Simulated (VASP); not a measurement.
Write the native input for VASP 6.6.1 that does the following.

| Property | Result |
| --- | --- |
| Task | single point |
| Functional | RPBE |
| Potentials or basis | VASP PAW PBE potentials, release 64 (Cr_pv) |
| Cutoff | 520 eV |
| k mesh | 25 × 25 × 25 |
| Occupations | fermi-dirac, width 0.1 eV |
| Spin | no spin polarisation |
| Dipole correction | no |
| Further INCAR settings | ALGO = Normal; EDIFF = 1e-07; NBANDS = 12 |

The structure of Cr lies in POSCAR:

```
Cr
1.0
   -1.4530257883      1.4530257883      1.4530257883
    1.4530257883     -1.4530257883      1.4530257883
    1.4530257883      1.4530257883     -1.4530257883
Cr
1
Direct
    0.0000000000      0.0000000000      0.0000000000
```

This cell differs from its parent crystal: volume scaled by 1.04.

These files were run (other wordings do the same):

INCAR

```
  PREC = Accurate
  ENCUT = 520
  EDIFF = 1E-7
  ISMEAR = -1
  SIGMA = 0.1
  LREAL = F
  LASPH = T
  NELM = 80
  ALGO = Normal
  ISIF = 2
  LWAVE = F
  LCHARG = F
  GGA = RP
  NBANDS = 12
```

KPOINTS

```
Automatic mesh
0
Gamma
  25 25 25
```

Potentials or basis: VASP PAW PBE potentials, release 64 (Cr_pv).

Run with:

```sh
$ cat potpaw_PBE.64/Cr_pv/POTCAR > POTCAR
$ mpirun -np 1 vasp_std > vasp.out
```

It gave:

- Pressure: -9.1 GPa
- Band gap on the k mesh: zero (band 6 reaches 12.44 eV, above the bottom of band 7 at 9.41 eV)

Caveat: the PAW data sets were made with another functional, which shifts forces and pressure a little; the run has no spin polarisation.

Run time: 28 s on 1 thread of Intel(R) Xeon(R) 6975P-C (Granite Rapids), with other jobs on the host, peak memory 0.17 GiB.
